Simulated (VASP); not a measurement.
Write the native input for VASP 6.6.1 that does the following.

```
Task                   : single point
Functional             : PBE
Potentials or basis    : VASP PAW PBE potentials, release 64 (Hf_pv, N)
Cutoff                 : 520 eV
k mesh                 : 3 × 3 × 2
Occupations            : methfessel-paxton, width 0.1 eV
Spin                   : no spin polarisation
Dipole correction      : no
Further INCAR settings : LREAL = Auto; ALGO = Normal; EDIFF = 1e-06; NBANDS = 96
```

The structure of Hf16N (a cell with a defect) lies in POSCAR:

```
Hf16N
1.0
    6.4112933600      0.0000000000      0.0000000000
   -3.2056466800      5.5523429200      0.0000000000
    0.0000000000      0.0000000000     10.1215442000
Hf N
16 1
Direct
    0.1660890754      0.3327951869      0.1243747965
    0.3338100894      0.1683424481      0.3742807348
    0.1683830553      0.3339276818      0.6264865197
    0.3326500325      0.1659733581      0.8763926556
    0.1660461077      0.8327565618      0.1274837095
    0.3337981188      0.6648501458      0.3742479334
    0.1660370072      0.8327243232      0.6311465794
    0.3327274093      0.6659779580      0.8763476032
    0.6659692238      0.3327818592      0.1244086846
    0.8327075933      0.1660821411      0.3696128699
    0.6648614418      0.3338976044      0.6264837533
    0.8326401607      0.1659591299      0.8732498545
    0.6660489517      0.8327365702      0.1243754881
    0.8303517404      0.6649047174      0.3742349907
    0.6649160630      0.8304773438      0.6264378117
    0.8325614477      0.6659282493      0.8763385136
    0.4993948094      0.4994214226      0.5003409460
```

One way to write it, as run:

INCAR

```
ALGO = Normal ; EDIFF = 1E-6
ENCUT = 520 ; GGA = PE
ISIF = 2 ; ISMEAR = 1
LASPH = True ; LCHARG = True
LELF = True ; LREAL = Auto
LVHAR = True ; LWAVE = False
NBANDS = 96 ; NELM = 80
PREC = Accurate ; SIGMA = 0.1
```

KPOINTS

```
k-points
0
Gamma
  3 3 2
```

Potentials or basis: VASP PAW PBE potentials, release 64 (Hf_pv, N).

The run is started by

```console
$ cat potpaw_PBE.64/Hf_pv/POTCAR potpaw_PBE.64/N/POTCAR > POTCAR
$ mpirun -np 1 vasp_std > vasp.out
```

Results of the run:

- Pressure: 0.8 GPa
- Largest force: 0.059 eV/Å
- Band gap on the k mesh: zero (an odd number of electrons rules out a gap without spin polarisation)

Caveat: the k points lie up to 0.38 Å⁻¹ apart, too coarse for converged energies and pressures of a metal; spin-orbit coupling is left out, which moves the levels of the heavy elements.

Run time: 9.9 min on 1 thread of Intel(R) Xeon(R) Platinum 8559C (Emerald Rapids), with other jobs on the host, peak memory 0.55 GiB.
